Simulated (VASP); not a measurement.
Wanted: the native input for a VASP 6.6.1 run.

```
Task                   : single point
Functional             : PBE
Potentials or basis    : VASP PAW PBE potentials, release 64 (C, H)
Cutoff                 : 520 eV
k mesh                 : 2 × 2 × 1
Occupations            : fermi-dirac, width 0.05 eV
Spin                   : collinear spin
Starting moments       : [0.0, 0.0, 0.0, 0.0, 0.0, 0.0, 0.0, 0.0, 0.0, 0.0, 0.0, 0.0, 0.0, 0.0, 0.0, 0.0, 0.0, 0.0, 1.0, 0.0, 0.0, 0.0] μB
Dipole correction      : no
Further INCAR settings : LREAL = Auto; ALGO = Normal; EDIFF = 1e-07; NBANDS = 60
```

The structure of H3C19 lies in POSCAR:

```
H3C19
1.0
    7.3980000000      0.0000000000      0.0000000000
   -3.6990000000      6.4068560000      0.0000000000
    0.0000000000      0.0000000000     11.0000000000
C H
19 3
Direct
   -0.0112701779     -0.0182148623      0.0700090909
    0.2144467232      0.1025620055      0.0633727273
   -0.0424057046      0.2943721538      0.0886454545
    0.1661988599      0.3881154813      0.0765545455
   -0.0332909851      0.6498819390      0.0823181818
    0.1879647682      0.7524907693      0.0972454545
    0.3169816713     -0.0184021617      0.0659272727
    0.5368656709      0.1115523745      0.0719181818
    0.3263028989      0.3261662194      0.0767909091
    0.5432191538      0.4471303866      0.0955727273
    0.2892912275      0.6462764264      0.1042545455
    0.5295742136      0.7833171215      0.0863727273
    0.6393183257     -0.0070081176      0.0903545455
    0.8621901042      0.0835042960      0.0834727273
    0.6397710103      0.3312857352      0.0729090909
    0.8649293616      0.4248573715      0.0781363636
    0.6536722250      0.6667388810      0.1186090909
    0.8623205822      0.7565957468      0.0816727273
    0.6341899205      0.6290448857      0.2532090909
    0.4980252790      0.4998083303      0.2821363636
    0.7580658749      0.5938013903      0.2797818182
    0.6852335527      0.7715484787      0.3155818182
```

The input as run:

INCAR

```
SYSTEM = H3C19
PREC = Accurate ; ENCUT = 520
EDIFF = 1E-7 ; ISMEAR = -1
SIGMA = 0.05 ; LREAL = Auto
LASPH = .True. ; NELM = 150
ALGO = Normal ; ISIF = 2
LWAVE = .False. ; LCHARG = .True.
ISPIN = 2 ; MAGMOM = 0 0 0 0 0 0 0 0 0 0 0 0 0 0 0 0 0 0 1 0 0 0
LORBIT = 11 ; GGA = PE
LELF = .True. ; LVHAR = .True.
NBANDS = 60
```

KPOINTS

```
regular mesh
0
Gamma
  2 2 1
  0 0 0
```

Potentials or basis: VASP PAW PBE potentials, release 64 (C, H).

The run is started by

```console
$ cat potpaw_PBE.64/C/POTCAR potpaw_PBE.64/H/POTCAR > POTCAR
$ mpirun -np 1 vasp_std > vasp.out
```

Results of the run:

```yaml
Largest_force: 10.029 eV/Å
Band_gap_on_the_k_mesh: 0.40 eV (least direct gap 0.44 eV)
Net_moment: 0.99 μB per cell
Site_moments: C -0.05, +0.05, -0.03, +0.12, +0.03, -0.04, +0.09, +0.11, +0.14, -0.01 (each value once); H +0.00, +0.01 (each value once) μB
Valence_electrons_inside_the_program's_atomic_spheres: C 2.57, 2.61, 2.76, 2.55, 2.69, 2.67, 2.59, 2.66, 2.52, 2.70, 2.68, 2.72 (each value once); H 0.76, 0.68, 0.64
```

Caveat: the k points lie up to 0.49 Å⁻¹ apart; the atoms stand as in a frame of molecular dynamics; there is no dipole correction, which matters where the two faces differ.

It took 7.7 min on 1 thread of Oxide Virtual Turin-like Processor, with other jobs on the host, peak memory 0.75 GiB.
